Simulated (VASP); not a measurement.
# PtSO in VASP: a series of runs, part 2 of 2

VASP 6.6.1.

### Step 3. Single point, PBE

This run uses another cell than the first one.

Contents of INCAR:

```
PREC = Accurate ; ENCUT = 520
EDIFF = 1E-6 ; ISMEAR = -1
SIGMA = 0.02 ; LREAL = False
LASPH = True ; NELM = 60
ALGO = Normal ; ISIF = 2
LWAVE = False ; LCHARG = True
LDIPOL = True ; IDIPOL = 3
DIPOL = 0.5 0.5 0.309 ; GGA = PE
LELF = True ; LVHAR = True
LVACPOTAV = True ; NBANDS = 18
```

Contents of KPOINTS:

```
Automatic mesh
0
Gamma
  12 12 1
```

Contents of POSCAR:

```
PtSO
1.0
    3.3429145617      0.0000000000      0.0000000000
   -1.6714572809      2.8950489331      0.0000000000
    0.0000000000      0.0000000000     29.1078253048
Pt O S
1 1 1
Direct
    0.0000000000      0.0000000000      0.3119033168
    0.3333333333      0.6666666667      0.3450409948
    0.6666666667      0.3333333333      0.2706413021
```

Potentials or basis: VASP PAW PBE potentials, release 64 (Pt, O, S).

Run with:

```bash
cat potpaw_PBE.64/Pt/POTCAR potpaw_PBE.64/O/POTCAR potpaw_PBE.64/S/POTCAR > POTCAR
mpirun -np 1 vasp_std > vasp.out
```

OUTCAR:

```text
PREC = Accurate
   ENCUT = 520
   EDIFF = 1E-6
   ISMEAR = -1
   LREAL = False
   LASPH = True
   NELM = 60
   ISIF = 2
   GGA = PE

 ion  position               nearest neighbor table
   1  0.000  0.000  0.312-   2 2.16   2 2.16   2 2.16   3 2.27   3 2.27   3 2.27
   2  0.333  0.667  0.345-   1 2.16   1 2.16   1 2.16
   3  0.667  0.333  0.271-   1 2.27   1 2.27   1 2.27

  LATTYP: Found a hexagonal cell.
 ALAT       =     3.3429145617
 C/A-ratio  =     8.7073195463

  Lattice vectors:

 A1 = (   3.3429145617,   0.0000000000,   0.0000000000)
 A2 = (  -1.6714572809,   2.8950489331,   0.0000000000)
 A3 = (   0.0000000000,   0.0000000000,  29.1078253048)

Analysis of symmetry for initial positions (statically):
=====================================================================
 Subroutine PRICEL returns:
 Original cell was already a primitive cell.

 Routine SETGRP: Setting up the symmetry group for a
 hexagonal supercell.

 Subroutine GETGRP returns: Found  6 space group operations
 (whereof  6 operations were pure point group operations)
 out of a pool of 24 trial point group operations.

The static configuration has the point symmetry C_3v.

Analysis of symmetry for dynamics (positions and initial velocities):
=====================================================================
 Subroutine PRICEL returns:
 Original cell was already a primitive cell.

 Routine SETGRP: Setting up the symmetry group for a
 hexagonal supercell.

 Subroutine GETGRP returns: Found  6 space group operations
 (whereof  6 operations were pure point group operations)
 out of a pool of 24 trial point group operations.

The dynamic configuration has the point symmetry C_3v.

 Subroutine INISYM returns: Found  6 space group operations
 (whereof  6 operations are pure point group operations),
 and found     1 'primitive' translations

----------------------------------------------------------------------------------------

                                     Primitive cell

  volume of cell :     281.7027

  direct lattice vectors                    reciprocal lattice vectors
     3.342914562  0.000000000  0.000000000     0.299140161  0.172708652  0.000000000
    -1.671457281  2.895048933  0.000000000     0.000000000  0.345417305  0.000000000
     0.000000000  0.000000000 29.107825305     0.000000000  0.000000000  0.034355023

  length of vectors
     3.342914562  3.342914562 29.107825305     0.345417305  0.345417305  0.034355023

  position of ions in fractional coordinates (direct lattice)
     0.000000000  0.000000000  0.311903317
     0.333333333  0.666666667  0.345040995
     0.666666667  0.333333333  0.270641302

  ion indices of the primitive-cell ions
   primitive index   ion index
                 1           1
                 2           2
                 3           3

----------------------------------------------------------------------------------------

 KPOINTS: Automatic mesh

Automatic generation of k-mesh.
 Grid dimensions read from file:
 generate k-points for:   12   12    1

 Generating k-lattice:

  Cartesian coordinates                     Fractional coordinates (reciprocal lattice)
     0.024928347  0.014392388  0.000000000     0.083333333  0.000000000  0.000000000
     0.000000000  0.028784775  0.000000000     0.000000000  0.083333333  0.000000000
     0.000000000  0.000000000  0.034355023     0.000000000  0.000000000  1.000000000

  Length of vectors
     0.028784775  0.028784775  0.034355023

  Shift w.r.t. Gamma in fractional coordinates (k-lattice)
     0.000000000  0.000000000  0.000000000

 Subroutine IBZKPT returns following result:
 ===========================================

 Found     19 irreducible k-points:

 Following reciprocal coordinates:
            Coordinates               Weight
  0.000000  0.000000  0.000000      1.000000
  0.083333  0.000000  0.000000      6.000000
  0.166667  0.000000  0.000000      6.000000
  0.250000  0.000000  0.000000      6.000000
  0.333333  0.000000  0.000000      6.000000
  0.416667  0.000000  0.000000      6.000000
[... 30 lines left out ...]
   TEBEG  =    0.0;   TEEND  =   0.0 temperature during run
   PSTRESS=    0.0 pullay stress
   NELECT =      22.0000    total number of electrons
   NUPDOWN=      -1.0000    fix difference up-down
   EMIN   =  10.00;   EMAX   =-10.00  energy-range for DOS
   EFERMI =   0.00;   METHOD = LEGACY
   ISMEAR =    -1;   SIGMA  =   0.02  broadening in eV -4-tet -1-fermi 0-gaus
   EFERMI_NEDOS =   21; number of points for ismear=-14 and -15
   IALGO  =     38    algorithm
   IMIX   =      4    mixing-type and parameters
     AMIX     =   0.40;   BMIX     =  1.00
     AMIX_MAG =   1.60;   BMIX_MAG =  1.00
  volume/ion in A,a.u.               =      93.90       633.67
  Fermi-wavevector in a.u.,A,eV,Ry     =   0.699765  1.322364  6.662375  0.489671
  Thomas-Fermi vector in A             =   1.783733
   LORBIT       =      0    0 simple, 1 ext, 2 COOP (PROOUT), +10 PAW based schemes
   GGA     = PE    functional components
   LHFCALC =     F    Hartree Fock is set to
   AEXX    =    0.0000 exact exchange contribution
   IVDW    =     0    specifies the selected vdW correction
   LEPSILON=     F    determine dielectric tensor
   LRPA    =     F    only Hartree local field effects (RPA)
 non-spin polarized calculation
  energy-cutoff  :      520.00
  volume of cell :      281.70
 maximum number of plane-waves:      7645
 NGX is ok and might be reduce to    28
   NGX = 13   NGY = 13   NGZ =109

 number of electron      21.9999998 magnetization

 dipolmoment           0.000000      0.000000      0.117685 electrons x Angstroem

 Free energy of the ion-electron system (eV)
  ---------------------------------------------------
  ext. energy  EPLUGINS =         0.00000000
  ---------------------------------------------------
  free energy    TOTEN  =       -16.16990754 eV

  energy without entropy =      -16.16990754  energy(sigma->0) =      -16.16990754

 E-fermi :  -4.1546     XC(G=0):  -2.1161

 val. band max:       -4.6808489697   @ k =   0.1667   0.0000   0.0000
 cond. band min:      -3.3938697008   @ k =   0.3333   0.3333   0.0000
 fundamental gap:      1.2869792689
 Fermi energy:        -4.1545755906

 k-point     1 :       0.0000    0.0000    0.0000
  band No.  band energies     occupation
      1     -22.2259      2.00000
      2     -18.5869      2.00000
      3     -11.0274      2.00000
      4     -11.0274      2.00000
      5     -10.5221      2.00000
      6      -7.6902      2.00000
[... 10 lines left out ...]
     17       2.0864      0.00000
     18       2.7817      0.00000
[... 361 lines left out ...]
      2     -17.8087      2.00000
      3     -11.0465      2.00000
      4     -10.4634      2.00000
      5      -9.7315      2.00000
      6      -8.6773      2.00000
[... 10 lines left out ...]
     17       5.4542      0.00000
     18       6.5322      0.00000

------------------------ aborting loop because EDIFF is reached ----------------------------------------

  FORCE on cell =-STRESS in cart. coord.  units (eV):
  Direction    XX          YY          ZZ          XY          YZ          ZX
  --------------------------------------------------------------------------------------
  -------------------------------------------------------------------------------------
  Total        1.3116574      1.3116574      0.4791951     -0.0000000      0.0000000     -0.0000000
  in kB        7.4600211      7.4600211      2.7254110     -0.0000000      0.0000000     -0.0000000
  external PRESSURE =       5.8818178 kB  Pullay stress =       0.0000000 kB

 VOLUME and BASIS-vectors are now :
 -----------------------------------------------------------------------------
  energy-cutoff  :      520.00
  volume of cell :      281.70
      direct lattice vectors                 reciprocal lattice vectors
     3.342914562  0.000000000  0.000000000     0.299140161  0.172708652  0.000000000
    -1.671457281  2.895048933  0.000000000     0.000000000  0.345417305  0.000000000
     0.000000000  0.000000000 29.107825305     0.000000000  0.000000000  0.034355023

 POSITION                                       TOTAL-FORCE (eV/Angst)
 -----------------------------------------------------------------------------------
      0.00000      0.00000      9.07883        -0.000000     -0.000000     -0.125573
     -0.00000      1.93003     10.04339         0.000000     -0.000000      0.308635
      1.67146      0.96502      7.87778        -0.000000      0.000000     -0.183062
 -----------------------------------------------------------------------------------
    total drift:                               -0.000000     -0.000000     -0.000145

  FREE ENERGIE OF THE ION-ELECTRON SYSTEM (eV)
  ---------------------------------------------------
  free  energy   TOTEN  =       -16.1699075422 eV

  energy  without entropy=      -16.1699075422  energy(sigma->0) =      -16.16990754

 vacuum level on the upper side and lower side of the slab         3.050         0.849
```

OSZICAR:

```text
N       E                     dE             d eps       ncg     rms          rms(c)
DAV:   1     0.194563889222E+03    0.19456E+03   -0.74369E+03   684   0.884E+02
DAV:   2     0.599124177800E+01   -0.18857E+03   -0.17445E+03  1124   0.177E+02
DAV:   3    -0.189988289807E+02   -0.24990E+02   -0.24763E+02   864   0.834E+01
[... 16 lines left out ...]
DAV:  20    -0.161699003337E+02   -0.59192E-05   -0.51831E-07   666   0.317E-03    0.997E-04
DAV:  21    -0.161699038167E+02   -0.34830E-05   -0.24354E-07   630   0.241E-03    0.329E-04
DAV:  22    -0.161699061791E+02   -0.23624E-05   -0.92899E-08   630   0.102E-03    0.279E-04
DAV:  23    -0.161699071914E+02   -0.10123E-05   -0.34185E-08   660   0.723E-04    0.234E-04
DAV:  24    -0.161699075422E+02   -0.35085E-06   -0.87810E-09   666   0.385E-04
   1 F= -.16169908E+02 E0= -.16169908E+02  d E =-.480515E-12
```

stdout:

```text
POSCAR found type information on POSCAR PtO S
 POSCAR found :  3 types and       3 ions
 scaLAPACK will be used
 LDA part: xc-table for (Slater+PW92), standard interpolation
 POSCAR, INCAR and KPOINTS ok, starting setup
 FFT: planning ... GRIDC
 FFT: planning ... GRID_SOFT
 FFT: planning ... GRID
 WAVECAR not read
 entering main loop
 -----------------------------------------------------------------------------
|                                                                             |
|           W    W    AA    RRRRR   N    N  II  N    N   GGGG   !!!           |
|           W    W   A  A   R    R  NN   N  II  NN   N  G    G  !!!           |
|           W    W  A    A  R    R  N N  N  II  N N  N  G       !!!           |
|           W WW W  AAAAAA  RRRRR   N  N N  II  N  N N  G  GGG   !            |
|           WW  WW  A    A  R   R   N   NN  II  N   NN  G    G                |
|           W    W  A    A  R    R  N    N  II  N    N   GGGG   !!!           |
|                                                                             |
|     Did not find any points to average over, which means that no vacuum     |
|     field-free region was found. Please increase the size of  your cell     |
|     in the dimension of the dipole correction to obtain accurate            |
|     workfunction values.                                                    |
|                                                                             |
 -----------------------------------------------------------------------------
```

Wall time 4 min (1 thread of Oxide Virtual Turin-like, shared host); peak memory 0.42 GiB.

What came out:

| Item | Value |
| --- | --- |
| Free energy | -16.1699 eV |
| Largest force | 0.309 eV/Å |
| Band gap on the k mesh | 1.29 eV (least direct gap 1.63 eV) |

Forces on the atoms (eV/Å):
```
Pt   0.000  0.000 -0.126
O    0.000  0.000  0.309
S    0.000  0.000 -0.183
```

Caveat: spin-orbit coupling is left out, which moves the levels of the heavy elements.

### Step 4. Single point, PBE (strain +2.5%)

Contents of INCAR:

```
SYSTEM = PtSO
ALGO     = Normal         ! electronic algorithm
DIPOL    = 0.5 0.5 0.309
EDIFF    = 1E-6           ! SCF threshold, eV
ENCUT    = 520            ! plane-wave cutoff, eV
GGA      = PE             ! functional
IDIPOL   = 3            
ISIF     = 2              ! what is computed and relaxed
ISMEAR   = -1             ! smearing method
LASPH    = .TRUE.         ! aspherical terms in the spheres
LCHARG   = .FALSE.        ! write CHGCAR
LDIPOL   = .TRUE.       
LREAL    = .FALSE.        ! projectors in reciprocal space
LWAVE    = .FALSE.        ! write WAVECAR
NBANDS   = 18             ! bands
NELM     = 60             ! most SCF steps
PREC     = Accurate       ! precision mode
SIGMA    = 0.02           ! smearing width, eV
```

Contents of KPOINTS:

```
k-points
0
G
  12 12 1
  0 0 0
```

Contents of POSCAR:

```
PtSO
1.0
    3.4264874257      0.0000000000      0.0000000000
   -1.7132437129      2.9674251564      0.0000000000
    0.0000000000      0.0000000000     29.1078253048
Pt O S
1 1 1
Direct
    0.0000000000      0.0000000000      0.3118285091
    0.3333333333      0.6666666667      0.3433887756
    0.6666666667      0.3333333333      0.2723683289
```

Run with:

```bash
cat potpaw_PBE.64/Pt/POTCAR potpaw_PBE.64/O/POTCAR potpaw_PBE.64/S/POTCAR > POTCAR
mpirun -np 1 vasp_std > vasp.out
```

Wall time 3.3 min (1 thread of Oxide Virtual Turin-like, shared host); peak memory 0.44 GiB.

The run converged. Its results:

```yaml
Free_energy: -16.1672 eV
Largest_force: 0.271 eV/Å
Band_gap_on_the_k_mesh: 1.31 eV (least direct gap 1.69 eV)
```

Forces on the atoms (eV/Å):
```
Pt   0.000  0.000 -0.133
O    0.000  0.000  0.271
S    0.000  0.000 -0.138
```

Levels at points of the mesh, in eV from the valence-band top:
```tsv
k point	band 7	band 8	band 9	band 10	band 11	band 12	band 13	band 14	band 15	band 16
(0.00, 0.00, 0.00)	-2.90	-1.38	-1.08	-1.08	-0.28	3.30	3.30	4.69	5.75	6.12
(0.50, 0.00, 0.00)	-2.78	-2.30	-2.10	-1.76	-0.98	2.16	2.95	5.99	7.38	9.30
```

Caveat: the cell differs from its parent crystal (strain +2.5%); spin-orbit coupling is left out, which moves the levels of the heavy elements.

### Step 5. Single point, PBE (strain +3.0%)

Contents of INCAR:

```
SYSTEM = PtSO
PREC     = Accurate       ! precision mode
ENCUT    = 520            ! plane-wave cutoff, eV
EDIFF    = 1E-7           ! SCF threshold, eV
ISMEAR   = -1             ! smearing method
SIGMA    = 0.02           ! smearing width, eV
LREAL    = .False.        ! projectors in reciprocal space
LASPH    = .True.         ! aspherical terms in the spheres
NELM     = 100            ! most SCF steps
ALGO     = Normal         ! electronic algorithm
ISIF     = 2              ! what is computed and relaxed
LWAVE    = .False.        ! write WAVECAR
LCHARG   = .True.         ! write CHGCAR
LDIPOL   = .True.       
IDIPOL   = 3            
DIPOL    = 0.5 0.5 0.309
GGA      = PE             ! functional
LELF     = .True.         ! ELF
LVHAR    = .True.       
LVACPOTAV= .True.       
NBANDS   = 18             ! bands
```

Contents of KPOINTS:

```
Automatic mesh
0
Gamma
  12 12 1
  0 0 0
```

Contents of POSCAR:

```
PtSO
1.0
    3.4432019985      0.0000000000      0.0000000000
   -1.7216009993      2.9819004011      0.0000000000
    0.0000000000      0.0000000000     29.1078253048
Pt O S
1 1 1
Direct
    0.0000000000      0.0000000000      0.3118175356
    0.3333333333      0.6666666667      0.3430585367
    0.6666666667      0.3333333333      0.2727095415
```

Run with:

```bash
cat potpaw_PBE.64/Pt/POTCAR potpaw_PBE.64/O/POTCAR potpaw_PBE.64/S/POTCAR > POTCAR
mpirun -np 1 vasp_std > vasp.out
```

It took 4.8 min on 1 thread of Oxide Virtual Turin-like, shared host; peak memory 0.44 GiB.

The run converged. Its results:

```
Free energy            : -16.1559 eV
Largest force          : 0.264 eV/Å
Band gap on the k mesh : 1.32 eV (least direct gap 1.70 eV)
```

Forces on the atoms (eV/Å):
```
Pt   0.000  0.000 -0.134
O    0.000  0.000  0.264
S    0.000  0.000 -0.130
```

Levels at points of the mesh, in eV from the valence-band top:
| k point | band 7 | band 8 | band 9 | band 10 | band 11 | band 12 | band 13 | band 14 | band 15 | band 16 |
| --- | --- | --- | --- | --- | --- | --- | --- | --- | --- | --- |
| (0.00, 0.00, 0.00) | -2.88 | -1.34 | -1.07 | -1.07 | -0.27 | 3.29 | 3.29 | 4.70 | 5.76 | 6.12 |
| (0.50, 0.00, 0.00) | -2.80 | -2.28 | -2.11 | -1.74 | -0.95 | 2.11 | 2.94 | 6.01 | 7.40 | 9.28 |

Caveat: the cell differs from its parent crystal (strain +3.0%); spin-orbit coupling is left out, which moves the levels of the heavy elements.

### Step 6. Single point, r2SCAN

This run uses another cell than the first one.

Contents of POSCAR:

```
PtSO
1.0
    3.3429145617      0.0000000000      0.0000000000
   -1.6714572809      2.8950489331      0.0000000000
    0.0000000000      0.0000000000     29.1078253048
Pt O S
1 1 1
Direct
    0.0000000000      0.0000000000      0.3119033168
    0.3333333333      0.6666666667      0.3450409948
    0.6666666667      0.3333333333      0.2706413021
```

Contents of INCAR.step1:

```
ALGO = Normal
DIPOL = 0.5 0.5 0.309
EDIFF = 1E-4
ENCUT = 520
GGA = PE
IDIPOL = 3
ISMEAR = 0
LASPH = True
LCHARG = False
LDIPOL = True
LREAL = False
LWAVE = True
NBANDS = 18
NELM = 80
PREC = Accurate
SIGMA = 0.01
```

Contents of INCAR.step2:

```
ALGO = Normal
DIPOL = 0.5 0.5 0.309
EDIFF = 1E-6
ENCUT = 520
IDIPOL = 3
ISIF = 2
ISMEAR = 0
ISTART = 1
LASPH = True
LCHARG = False
LDIPOL = True
LMIXTAU = True
LREAL = False
LWAVE = False
METAGGA = R2SCAN
NBANDS = 18
NELM = 80
PREC = Accurate
SIGMA = 0.01
```

Contents of KPOINTS:

```
k-points
0
Gamma
  12 12 1
```

Potentials or basis: VASP PAW PBE potentials, release 64 (Pt, O, S).

Run with:

```bash
cat potpaw_PBE.64/Pt/POTCAR potpaw_PBE.64/O/POTCAR potpaw_PBE.64/S/POTCAR > POTCAR
cp INCAR.step1 INCAR
mpirun -np 1 vasp_std > vasp.out
cp INCAR.step2 INCAR
mpirun -np 1 vasp_std > vasp.out
```

Wall time 10 min (1 thread of Oxide Virtual Turin-like, shared host); peak memory 0.47 GiB.

Results (log left out):

```yaml
Free_energy: -66.6081 eV
Largest_force: 0.063 eV/Å
Band_gap_on_the_k_mesh: 1.50 eV (least direct gap 1.88 eV)
```

Forces in eV/Å, atoms in the order of the input:
```
Pt   0.000  0.000 -0.052
O    0.000  0.000  0.063
S    0.000  0.000 -0.011
```

Levels at points of the mesh, in eV from the valence-band top:
```
           k point  band 8  band 9  band 10  band 11  band 12  band 13  band 14  band 15
(0.00, 0.00, 0.00)   -1.61   -1.05    -1.05    -0.36     3.60     3.60     5.34     6.06
(0.50, 0.00, 0.00)   -2.53   -2.14    -1.83    -1.15     2.66     3.26     6.42     7.92
```

Caveat: the PAW data sets were made with another functional, which shifts forces and pressure a little; spin-orbit coupling is left out, which moves the levels of the heavy elements.

### Step 7. Summary

| level | cell | k mesh | smearing | grid for exact exchange (PRECFOCK) | share of exact exchange | screening parameter | gap on the mesh (eV) | largest force (eV/Å) |
| --- | --- | --- | --- | --- | --- | --- | --- | --- |
| HSE06 | a = 3.426, b = 3.426, c = 29.108 Å, angles 90.0, 90.0, 120.0°, 3 atoms, atomic positions A | 6 × 6 × 1 | gaussian 0.01 eV | Normal | 0.25 | 0.2079 1/Å | 2.46 | 0.39 |
| PBE | a = 3.343, b = 3.343, c = 29.108 Å, angles 90.0, 90.0, 120.0°, 3 atoms, atomic positions B | 12 × 12 × 1 | fermi-dirac 0.02 eV | - | - | - | 1.29 | 0.31 |
| PBE | a = 3.426, b = 3.426, c = 29.108 Å, angles 90.0, 90.0, 120.0°, 3 atoms, atomic positions A | 12 × 12 × 1 | fermi-dirac 0.02 eV | - | - | - | 1.31 | 0.27 |
| PBE | a = 3.443, b = 3.443, c = 29.108 Å, angles 90.0, 90.0, 120.0°, 3 atoms, atomic positions C | 12 × 12 × 1 | fermi-dirac 0.02 eV | - | - | - | 1.32 | 0.26 |
| r2SCAN | a = 3.343, b = 3.343, c = 29.108 Å, angles 90.0, 90.0, 120.0°, 3 atoms, atomic positions B | 12 × 12 × 1 | gaussian 0.01 eV | - | - | - | 1.50 | 0.06 |

Alike in all rows: task single point; potentials or basis VASP PAW PBE potentials, release 64 (Pt, O, S); no spin polarisation; cutoff (eV) 520.

Caveats: spin-orbit coupling is left out, which moves the levels of the heavy elements; the PAW data sets were made with another functional, which shifts forces and pressure a little (at least some runs).

Absolute energies hang on the potentials; compare differences alone.
